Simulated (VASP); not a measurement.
Set up this calculation in VASP 6.6.1, as the native input.

```yaml
Task: single point
Functional: PBEsol
Potentials_or_basis: VASP PAW PBE potentials, release 64 (Ge_d)
Cutoff: 520 eV
k_mesh: 24 × 24 × 22
Occupations: gaussian, width 0.15 eV
Spin: no spin polarisation
Dipole_correction: no
Further_INCAR_settings: ALGO = Normal; EDIFF = 1e-07; NBANDS = 13
```

The structure of Ge lies in POSCAR:

```
Ge
1.0
    1.3826056148     -2.6517750566      0.0000000000
    1.3826056148      2.6517750566      0.0000000000
    0.0000000000      0.0000000000      2.6427277819
Ge
1
Direct
    0.5000000000      0.5000000000      0.0000000000
```

This cell differs from its parent crystal: strain +0.0525 x Voigt [0, 1, 0, 0, 0, 0].

The input as run:

INCAR

```
SYSTEM = Ge
PREC = Accurate
ENCUT = 520
EDIFF = 1E-7
ISMEAR = 0
SIGMA = 0.15
LREAL = .FALSE.
LASPH = .TRUE.
NELM = 80
ALGO = Normal
ISIF = 2
LWAVE = .FALSE.
LCHARG = .FALSE.
GGA = PS
NBANDS = 13
```

KPOINTS

```
regular mesh
0
G
  24 24 22
  0 0 0
```

Potentials or basis: VASP PAW PBE potentials, release 64 (Ge_d).

Launch:

```bash
$ cat potpaw_PBE.64/Ge_d/POTCAR > POTCAR
$ mpirun -np 1 vasp_std > vasp.out
```

It gave:

```yaml
Pressure: -3.3 GPa
Band_gap_on_the_k_mesh: zero (bands 7 and 8 overlap by 9.70 eV)
```

Caveat: the cell differs from its parent crystal (strain +0.0525 x Voigt [0, 1, 0, 0, 0, 0]); the stress differs along the axes, from -6 to -1 GPa; the PAW data sets were made with another functional, which shifts forces and pressure a little.

Wall time 2.9 min on 1 thread of Intel(R) Xeon(R) Platinum 8488C (Sapphire Rapids) (shared host), peak memory 0.5 GiB.
